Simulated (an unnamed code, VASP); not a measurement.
## Two plane-wave programs on AlRu

```
CELL_PARAMETERS angstrom
3.07197 0.00000 0.00000
0.00000 3.07197 0.00000
0.00000 0.00000 3.07197
ATOMIC_POSITIONS crystal
Al 0.00000 0.00000 0.00000
Ru 0.50000 0.50000 0.50000
```

Change from the starting cell: equal strain along all axes, cell held, atoms relaxed: +3.0 %.

Alike in both runs: task single point; functional r2SCAN; k mesh 18 × 18 × 18; occupations gaussian, width 0.1 eV; no spin polarisation.

|  | VASP | unnamed code |
| --- | --- | --- |
| version | VASP 6.6.1 | unnamed code |
| potentials or method | VASP PAW PBE potentials, release 64 (Al, Ru_pv) | scalar-relativistic, plane waves, PAW |
| plane-wave cutoff (eV) | 520 | 500 |
| valence electrons in the cell | 17 | 19 |

|  | VASP | unnamed code | unnamed code less VASP |
| --- | --- | --- | --- |
| gap on the k mesh at the Fermi level (eV) | none | none | - |
| pressure (GPa) | -16.2 | -16.2 | 0.00 |

VASP's potentials were made for PBE, not for r2SCAN. A gap of «none» marks a metal or a gap that the smearing closes. VASP's potentials hold 17 valence electrons a cell and the unnamed code's 19, so a difference there can come from the potentials and not from the codes.

How long it took:

- unnamed code: 8.8 s of wall time on 1 thread of an Arm Neoverse V2, started by `dft run input.yaml --threads 1 --pin off --max-ram 2560MiB --backend cpu --events-out ev --progress --plain --runs-dir out`.

Each run was timed once on a host shared with other jobs, which can slow it. A time includes anything else that the run computed. The unnamed code was a development build.
